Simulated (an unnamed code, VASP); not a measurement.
# F: VASP beside the unnamed code

```
CELL_PARAMETERS angstrom
3.43391 -2.15466 0.00000
3.43391 2.15466 0.00000
0.00000 0.00000 6.37573
ATOMIC_POSITIONS crystal
F 0.91254 0.08746 0.09601
F 0.58746 0.41254 0.59601
F 0.41254 0.58746 0.40399
F 0.08746 0.91254 0.90399
```

Change from the starting cell: strain -0.0300 x Voigt [1, -1, 0, 0, 0, 0], atoms carried along.

Alike in both runs: task single point; functional PBEsol; k mesh 6 × 6 × 4; occupations gaussian, width 0.05 eV; no spin polarisation.

|  | VASP | unnamed code |
| --- | --- | --- |
| version | VASP 6.6.1 | unnamed code |
| potentials or method | VASP PAW PBE potentials, release 64 (F) | scalar-relativistic, plane waves, PAW |
| plane-wave cutoff (eV) | 520 | 420 |
| valence electrons in the cell | 28 | 28 |

The unnamed code gave:

| Property | Result |
| --- | --- |
| gap on the k mesh at the Fermi level (eV) | 2.97 |
| least direct gap on the mesh (eV) | 2.98 |
| pressure (GPa) | -2.1 |
| traceless stress, the component that is largest in VASP (GPa) | -2.27 |
| rms of the force components (eV/Å) | 0.702 |

Question: Estimate VASP's values.

Answer: gap on the k mesh at the Fermi level (eV): 2.91; least direct gap on the mesh (eV): 2.91; pressure (GPa): -1.9; traceless stress, the component that is largest in VASP (GPa): -1.55; rms of the force components (eV/Å): 0.493.

VASP's potentials were made for PBE, not for PBEsol. Atom by atom the forces differ by 0.209 eV/Å (rms over components). The functional is the same, so the differences come from potentials, cutoffs and numerics.
